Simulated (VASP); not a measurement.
In: elastic constants with PBEsol

The system is In.

```
CELL_PARAMETERS angstrom
-1.88253 1.88253 1.88253
1.88253 -1.88253 1.88253
1.88253 1.88253 -1.88253
ATOMIC_POSITIONS crystal
In 0.00000 0.00000 0.00000
```

This isn't the form of In at room conditions, which is tetragonal.

```
Program                   : VASP 6.6.1
Task                      : elastic constants
Functional                : PBEsol
Potentials or basis       : VASP PAW PBE potentials, release 64 (In_d)
Cutoff                    : 600 eV
k mesh                    : 8 × 8 × 8
Occupations               : fermi-dirac, width 0.05 eV
Spin                      : no spin polarisation
Dipole correction         : no
Ions in elastic constants : relaxed
Further INCAR settings    : ALGO = Normal; EDIFF = 1e-08; IBRION = 6; POTIM = 0.015; NSW = 1; ISIF = 3
```

The elastic constants C11, C12, C44 are -39, 74, -40 GPa. The voigt bulk modulus is 37 GPa.

Elastic tensor in Voigt notation (GPa, in the Cartesian axes of the cell as first typed):
```
-39  74  74   0   0   0
 74 -39  74   0   0   0
 74  74 -39   0   0   0
  0   0   0 -40   0   0
  0   0   0   0 -40   0
  0   0   0   0   0 -40
```

Clamped-ion elastic tensor (GPa):
```
-39  74  74   0   0   0
 74 -39  74   0   0   0
 74  74 -39   0   0   0
  0   0   0 -40   0   0
  0   0   0   0 -40   0
  0   0   0   0   0 -40
```

Wall time 8.9 min on 1 thread of AMD EPYC 7R13, with other jobs on the host, peak memory 0.2 GiB.

Pressure term: the cell is under a tension of 1.2 GPa (a pressure of −1.2 GPa), the mean of the first three numbers on OUTCAR's first "in kB" line. With IBRION = 6, VASP's tables follow a convention in which the nine constants of the upper-left block (C11, C12, …, C33) lack the cell's pressure, while stability, moduli and sound speeds follow from the slopes of stress against strain, which include it. So 1.2 GPa was taken from those nine, and the others, such as C44, are unchanged. That makes C11 −39 GPa in place of −38, and the Voigt bulk modulus 37 GPa in place of 38.

Caveat: the cell is under stress, which shifts elastic constants; the elastic tensor has a negative eigenvalue, so either the cell is unstable as it stands or the mesh is too thin; the PAW data sets were made with another functional, which shifts forces and pressure a little.
